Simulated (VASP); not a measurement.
# Mn (Im-3m) in VASP: single point with LDA

Aim: the single point of Mn with LDA.

Program: VASP 6.6.1. These are calculated values, not measurements. Logs are shortened: lines on timing, memory, paths and dates and some standing lists are left out, and cuts for length are marked.

## (1) The cell of the first run

It takes space group Im-3m (No. 229, cubic). The conventional cell has a = 2.838 Å, b = 2.838 Å, c = 2.838 Å, α = 90.00°, β = 90.00°, γ = 90.00°. Mn (site symmetry m-3m) has 14 Mn at 2.46 to 2.84 Å within 3.2 Å.

This isn't the form of Mn at room conditions, which is a 58-atom cubic cell.

## (2) Single point, LDA, non-collinear spin, typed start

INCAR reads:

```
ALGO     = Normal         # electronic algorithm
EDIFF    = 1E-6           # SCF threshold, eV
ENCUT    = 520            # plane-wave cutoff, eV
GGA      = CA             # functional
ISIF     = 2              # what is computed and relaxed
ISMEAR   = 0              # smearing method
LASPH    = T              # aspherical terms in the spheres
LCHARG   = T              # write CHGCAR
LMAXMIX  = 4              # l up to which the mixer works
LNONCOLLINEAR= T              # non-collinear magnetism
LORBIT   = 11             # projections on sites
LREAL    = F              # projectors in reciprocal space
LVHAR    = T            
LWAVE    = F              # write WAVECAR
MAGMOM   = 0.109 1.216 -1.034 0.497 -1.315 2.305 -1.895 0.98 -1.814 0.835 -1.851 -1.081 # initial moments
NBANDS   = 66             # bands
NELM     = 150            # most SCF steps
PREC     = Accurate       # precision mode
SIGMA    = 0.05           # smearing width, eV
```

KPOINTS reads:

```
k-points
0
Gamma
  3 3 2
```

POSCAR reads:

```
Mn
1.0
    2.8380000000      0.0000000000      0.0000000000
    0.0000000000      2.8380000000      0.0000000000
    0.0000000000      0.0000000000      5.6759000000
Mn
4
Direct
    0.0131000000      0.0131000000      0.0131000000
    0.5131000000      0.5131000000      0.2631000000
    0.0131000000      0.0131000000      0.5131000000
    0.5131000000      0.5131000000      0.7631000000
```

Potentials or basis: VASP PAW LDA potentials, release 64 (Mn_pv).

The run is started by

```bash
$ cat potpaw_LDA.64/Mn_pv/POTCAR > POTCAR
$ mpirun -np 1 vasp_ncl > vasp.out
```

OUTCAR:

```text
EDIFF = 1E-6
   ENCUT = 520
   GGA = CA
   ISIF = 2
   ISMEAR = 0
   LASPH = T
   LNONCOLLINEAR = T
   LORBIT = 11
   LREAL = F
   NELM = 150
   PREC = Accurate

 ion  position               nearest neighbor table
   1  0.013  0.013  0.013-   2 2.46   4 2.46   2 2.46   4 2.46   2 2.46   4 2.46   2 2.46   4 2.46
                             3 2.84   3 2.84
   2  0.513  0.513  0.263-   1 2.46   3 2.46   1 2.46   3 2.46   1 2.46   3 2.46   1 2.46   3 2.46
                             4 2.84   4 2.84
   3  0.013  0.013  0.513-   2 2.46   4 2.46   2 2.46   4 2.46   2 2.46   4 2.46   2 2.46   4 2.46
                             1 2.84   1 2.84
   4  0.513  0.513  0.763-   1 2.46   3 2.46   1 2.46   3 2.46   1 2.46   3 2.46   1 2.46   3 2.46
                             2 2.84   2 2.84

  LATTYP: Found a simple tetragonal cell.
 ALAT       =     2.8380000000
 C/A-ratio  =     1.9999647639

  Lattice vectors:

 A1 = (   2.8380000000,   0.0000000000,   0.0000000000)
 A2 = (   0.0000000000,   2.8380000000,   0.0000000000)
 A3 = (   0.0000000000,   0.0000000000,   5.6759000000)

Analysis of symmetry for initial positions (statically):
=====================================================================
 Subroutine PRICEL returns following result:

  LATTYP: Found a body centered tetragonal cell.
 ALAT       =     2.8380000000
 C/A-ratio  =     0.9999823820

  Lattice vectors:

 A1 = (  -1.4190000000,  -1.4190000000,  -1.4189750000)
 A2 = (   1.4190000000,   1.4190000000,  -1.4189750000)
 A3 = (   1.4190000000,  -1.4190000000,   1.4189750000)

   4 primitive cells build up your supercell.

 Routine SETGRP: Setting up the symmetry group for a
 simple tetragonal supercell.

 Subroutine GETGRP returns: Found 16 space group operations
 (whereof  2 operations were pure point group operations)
 out of a pool of 16 trial point group operations.

The static configuration has the point symmetry C_1h.
 The point group associated with its full space group is D_4h.

Analysis of symmetry for dynamics (positions and initial velocities):
=====================================================================
 Subroutine PRICEL returns following result:

  LATTYP: Found a body centered tetragonal cell.
 ALAT       =     2.8380000000
 C/A-ratio  =     0.9999823820

  Lattice vectors:

 A1 = (  -1.4190000000,  -1.4190000000,  -1.4189750000)
 A2 = (   1.4190000000,   1.4190000000,  -1.4189750000)
 A3 = (   1.4190000000,  -1.4190000000,   1.4189750000)

   4 primitive cells build up your supercell.

 Routine SETGRP: Setting up the symmetry group for a
 simple tetragonal supercell.

 Subroutine GETGRP returns: Found 16 space group operations
 (whereof  2 operations were pure point group operations)
 out of a pool of 16 trial point group operations.

The dynamic configuration has the point symmetry C_1h.
 The point group associated with its full space group is D_4h.

Analysis of structural, dynamic, and magnetic symmetry:
=====================================================================
 Subroutine PRICEL returns:
 Original cell was already a primitive cell.

 Routine SETGRP: Setting up the symmetry group for a
 simple tetragonal supercell.

 Subroutine GETGRP returns: Found  1 space group operations
 (whereof  1 operations were pure point group operations)
 out of a pool of 16 trial point group operations.

The overall configuration has the point symmetry C_1 .

 Subroutine INISYM returns: Found  1 space group operations
 (whereof  1 operations are pure point group operations),
 and found     1 'primitive' translations

[... 52 lines left out ...]

 Following reciprocal coordinates:
            Coordinates               Weight
  0.000000  0.000000  0.000000      1.000000
  0.333333  0.000000  0.000000      1.000000
 -0.333333  0.000000  0.000000      1.000000
  0.000000  0.333333  0.000000      1.000000
  0.000000 -0.333333  0.000000      1.000000
  0.333333  0.333333  0.000000      1.000000
[... 10 lines left out ...]
 -0.333333  0.333333  0.500000      1.000000
  0.333333 -0.333333  0.500000      1.000000
   k-points           NKPTS =     18   k-points in BZ     NKDIM =     18   number of bands    NBANDS=     66
   number of dos      NEDOS =    301   number of ions     NIONS =      4
   total plane-waves  NPLWV =  24192
   dimension x,y,z NGX =    24 NGY =   24 NGZ =   42
   dimension x,y,z NGXF=    48 NGYF=   48 NGZF=   84
   ions per type =               4
   NGX,Y,Z   is equivalent  to a cutoff of  14.06, 14.06, 12.30 a.u.
   NGXF,Y,Z  is equivalent  to a cutoff of  28.12, 28.12, 24.60 a.u.
 SYSTEM =  unknown system
   PREC   = accura    normal or accurate (medium, high low for compatibility)
   ISTART =      0    job   : 0-new  1-cont  2-samecut
   ICHARG =      2    charge: 1-file 2-atom 10-const
   ISPIN  =      1    spin polarized calculation?
   LNONCOLLINEAR =      T non collinear calculations
   LSORBIT =      F    spin-orbit coupling
   LASPH  =      T    aspherical Exc in radial PAW
   ENCUT  =  520.0 eV  38.22 Ry    6.18 a.u.   5.28  5.28 10.55*2*pi/ulx,y,z
   NELM   =    150;   NELMIN=  2; NELMDL= -5     # of ELM steps
   EDIFF  = 0.1E-05   stopping-criterion for ELM
   LREAL  =      F    real-space projection
   EDIFFG = 0.1E-04   stopping-criterion for IOM
   NSW    =      0    number of steps for IOM
   IBRION =     -1    ionic relax: 0-MD 1-quasi-New 2-CG
   NFREE  =      0    steps in history (QN), initial steepest desc. (CG)
   ISIF   =      2    stress and relaxation
   ISYM   =      2    0-nonsym 1-usesym 2-fastsym
   POTIM  = 0.5000    time-step for ionic-motion
   TEBEG  =    0.0;   TEEND  =   0.0 temperature during run
   PSTRESS=    0.0 pullay stress
   NELECT =      52.0000    total number of electrons
   NUPDOWN=      -1.0000    fix difference up-down
   EMIN   =  10.00;   EMAX   =-10.00  energy-range for DOS
   EFERMI =   0.00;   METHOD = LEGACY
   ISMEAR =     0;   SIGMA  =   0.05  broadening in eV -4-tet -1-fermi 0-gaus
   EFERMI_NEDOS =   21; number of points for ismear=-14 and -15
   IALGO  =     38    algorithm
   IMIX   =      4    mixing-type and parameters
     AMIX     =   0.40;   BMIX     =  1.00
     AMIX_MAG =   1.60;   BMIX_MAG =  1.00
  volume/ion in A,a.u.               =      11.43        77.13
  Fermi-wavevector in a.u.,A,eV,Ry     =   1.708924  3.229398 39.734748  2.920422
  Thomas-Fermi vector in A             =   2.787503
   LORBIT       =     11    0 simple, 1 ext, 2 COOP (PROOUT), +10 PAW based schemes
   GGA     = CA    functional components
   LHFCALC =     F    Hartree Fock is set to
   AEXX    =    0.0000 exact exchange contribution
   IVDW    =     0    specifies the selected vdW correction
   LEPSILON=     F    determine dielectric tensor
   LRPA    =     F    only Hartree local field effects (RPA)
 Gauss-broadening in eV      SIGMA  =   0.05
  energy-cutoff  :      520.00
  volume of cell :       45.72
 maximum number of plane-waves:      2508
 NGX is ok and might be reduce to    24

 number of electron      52.0000003 magnetization      -0.0588917     -0.3829613     -0.0635412

 number of electron      52.0000002 magnetization      -0.3542366     -0.7930169      0.1307048

 Free energy of the ion-electron system (eV)
  ---------------------------------------------------
  ext. energy  EPLUGINS =         0.00000000
  ---------------------------------------------------
  free energy    TOTEN  =       -39.78339692 eV

  energy without entropy =      -39.77360346  energy(sigma->0) =      -39.77850019

 E-fermi :   9.7095     XC(G=0): -14.0047

 val. band max:        9.6959945516   @ k =   0.0000   0.3333   0.0000
 cond. band min:       9.7420830384   @ k =  -0.3333   0.3333   0.0000
 fundamental gap:      0.0460884867
 Fermi energy:         9.7094913163

 k-point     1 :       0.0000    0.0000    0.0000
  band No.  band energies     occupation
      1     -38.4666      1.00000
      2     -38.4226      1.00000
      3     -38.4226      1.00000
      4     -38.3536      1.00000
      5     -38.3534      1.00000
      6     -38.2284      1.00000
[... 1195 lines left out ...]
     63      10.5441      0.00000
     64      10.5441      0.00000
 [bands above 64 left out]

------------------------ aborting loop because EDIFF is reached ----------------------------------------

  FORCE on cell =-STRESS in cart. coord.  units (eV):
  Direction    XX          YY          ZZ          XY          YZ          ZX
  --------------------------------------------------------------------------------------
  -------------------------------------------------------------------------------------
  Total       -9.5162904     -9.5162929     -7.5937753      0.0004035      0.0003852      0.0003807
  in kB     -333.5175955   -333.5176824   -266.1391765      0.0141408      0.0135015      0.0133436
  external PRESSURE =    -311.0581515 kB  Pullay stress =       0.0000000 kB

 VOLUME and BASIS-vectors are now :
 -----------------------------------------------------------------------------
  energy-cutoff  :      520.00
  volume of cell :       45.72
      direct lattice vectors                 reciprocal lattice vectors
     2.838000000  0.000000000  0.000000000     0.352360817  0.000000000  0.000000000
     0.000000000  2.838000000  0.000000000     0.000000000  0.352360817  0.000000000
     0.000000000  0.000000000  5.675900000     0.000000000  0.000000000  0.176183513

 POSITION                                       TOTAL-FORCE (eV/Angst)
 -----------------------------------------------------------------------------------
      0.03718      0.03718      0.07435        -0.000000     -0.000000     -0.000025
      1.45618      1.45618      1.49333        -0.000000     -0.000000      0.000098
      0.03718      0.03718      2.91230         0.000000      0.000000      0.000030
      1.45618      1.45618      4.33128         0.000000     -0.000000     -0.000103
 -----------------------------------------------------------------------------------
    total drift:                                0.001490      0.001490     -0.001670

  FREE ENERGIE OF THE ION-ELECTRON SYSTEM (eV)
  ---------------------------------------------------
  free  energy   TOTEN  =       -39.7833969237 eV

  energy  without entropy=      -39.7736034584  energy(sigma->0) =      -39.77850019

 total charge

# of ion       s       p       d       tot
------------------------------------------
    1        0.404   6.363   5.101  11.868
    2        0.404   6.363   5.101  11.868
    3        0.404   6.363   5.101  11.868
    4        0.404   6.363   5.101  11.868
--------------------------------------------------
tot          1.614  25.454  20.403  47.472

 magnetization (x)

# of ion       s       p       d       tot
------------------------------------------
    1        0.000   0.001  -0.091  -0.089
    2        0.000   0.001  -0.088  -0.087
    3        0.000   0.001  -0.092  -0.091
    4        0.000   0.001  -0.088  -0.086
--------------------------------------------------
tot          0.002   0.005  -0.360  -0.353

 magnetization (y)

# of ion       s       p       d       tot
------------------------------------------
    1        0.001   0.003  -0.201  -0.197
    2        0.001   0.003  -0.202  -0.199
    3        0.001   0.003  -0.200  -0.196
    4        0.001   0.003  -0.202  -0.198
--------------------------------------------------
tot          0.004   0.012  -0.806  -0.790

 magnetization (z)

# of ion       s       p       d       tot
------------------------------------------
    1       -0.000  -0.000   0.032   0.032
    2       -0.000  -0.000   0.033   0.032
    3       -0.000  -0.001   0.033   0.032
    4       -0.000  -0.000   0.035   0.034
--------------------------------------------------
tot         -0.001  -0.002   0.133   0.130
```

Run time: 2 min. Hardware: 1 thread of Intel Xeon 6975P-C (Granite Rapids), shared host; peak memory 0.25 GiB.

What came out:

- Free energy: -39.7834 eV
- Pressure: -31.1 GPa
- Band gap on the k mesh: zero (bands 52 and 53 overlap by 0.40 eV)
- Net moment: 0.88 μB per cell
- Valence electrons inside the program's atomic spheres: Mn 11.87

Moments on the atoms (μB; x, y, z):
```
Mn  -0.09 -0.20  0.03
Mn  -0.09 -0.20  0.03
Mn  -0.09 -0.20  0.03
Mn  -0.09 -0.20  0.03
```

Caveat: the k points lie up to 0.74 Å⁻¹ apart.

The gap in the log of VASP goes by the Fermi energy; the results here count the filled bands.